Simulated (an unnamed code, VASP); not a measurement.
# B: VASP beside the unnamed code

```
B
1.0
     3.03510   -1.98873    0.00000
     3.03510    1.98873    0.00000
     0.00000    0.00000    3.73932
B
4
Cartesian
  3.9739 -1.2947 0.9348
  3.9739 1.2947 2.8045
  2.0963 1.2947 2.8045
  2.0963 -1.2947 0.9348
```

Alike in both runs: task single point; functional PBEsol; k mesh 12 × 12 × 12; occupations gaussian, width 0.1 eV; no spin polarisation.

```csv
,VASP,unnamed code
version,VASP 6.6.1,unnamed code
potentials or method,"VASP PAW PBE potentials, release 64 (B)","scalar-relativistic, plane waves, PAW"
plane-wave cutoff (eV),520,420
valence electrons in the cell,12,12
```

```csv
,VASP,unnamed code,unnamed code less VASP
gap on the k mesh at the Fermi level (eV),none,none,-
pressure (GPa),-48.8,-48.8,+0.01
"traceless stress, the component that is largest in VASP (GPa)",3.21,3.25,+0.037
rms of the force components (eV/Å),0.337,0.335,-0.0018
```

VASP's potentials were made for PBE, not for PBEsol. Atom by atom the forces differ by 0.006 eV/Å (rms over components). A gap of «none» marks a metal or a gap that the smearing closes. Both programs put the cell under strong tension, so it lies far from rest at this level. The functional is the same, so the differences come from potentials, cutoffs and numerics.

Noted on VASP's run: the cell as given lies far from equilibrium.
